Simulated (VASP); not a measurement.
Wanted: the native input for a VASP 6.6.1 run.

```
Task                   : single point
Functional             : PBEsol
Potentials or basis    : VASP PAW PBE potentials, release 64 (W_sv, S)
Cutoff                 : 500 eV
k mesh                 : 3 × 3 × 1
Occupations            : fermi-dirac, width 0.1 eV
Spin                   : no spin polarisation
Dipole correction      : no
Further INCAR settings : ALGO = Normal; EDIFF = 1e-06; NBANDS = 35
```

The structure of WS2 lies in POSCAR:

```
WS2
1.0
    3.1832085600      0.0000000000      0.0000000000
   -1.5916042800      2.7567394800      0.0000000000
    0.0000000000      0.0000000000     23.6687632500
W S
2 4
Direct
    0.3333333333      0.6666666667      0.6373175400
    0.6666666667      0.3333333333      0.3626824600
    0.3333333333      0.6666666667      0.2968161100
    0.6666666667      0.3333333333      0.5714418300
    0.3333333333      0.6666666667      0.4285581700
    0.6666666667      0.3333333333      0.7031838900
```

These files were run (other wordings do the same):

INCAR

```
SYSTEM = WS2
ALGO = Normal
EDIFF = 1E-6
ENCUT = 500
GGA = PS
GGA_COMPAT = .False.
ISIF = 2
ISMEAR = -1
LASPH = .True.
LCHARG = .False.
LREAL = .False.
LWAVE = .False.
NBANDS = 35
NELM = 120
PREC = Accurate
SIGMA = 0.1
```

KPOINTS

```
k-points
0
Gamma
  3 3 1
  0 0 0
```

Potentials or basis: VASP PAW PBE potentials, release 64 (W_sv, S).

Launch:

```bash
$ cat potpaw_PBE.64/W_sv/POTCAR potpaw_PBE.64/S/POTCAR > POTCAR
$ mpirun -np 1 vasp_std > vasp.out
```

It gave:

```json
{
 "Largest force": "0.283 eV/Å",
 "Band gap on the k mesh": "1.51 eV (least direct gap 1.73 eV)"
}
```

Caveat: the k points lie up to 0.76 Å⁻¹ apart; there is no dipole correction, which matters where the two faces differ; the PAW data sets were made with another functional, which shifts forces and pressure a little; spin-orbit coupling is left out, which moves the levels of the heavy elements.

Run time: 46 s on 1 thread of Intel(R) Xeon(R) Processor (Emerald Rapids), with other jobs on the host, peak memory 0.3 GiB.
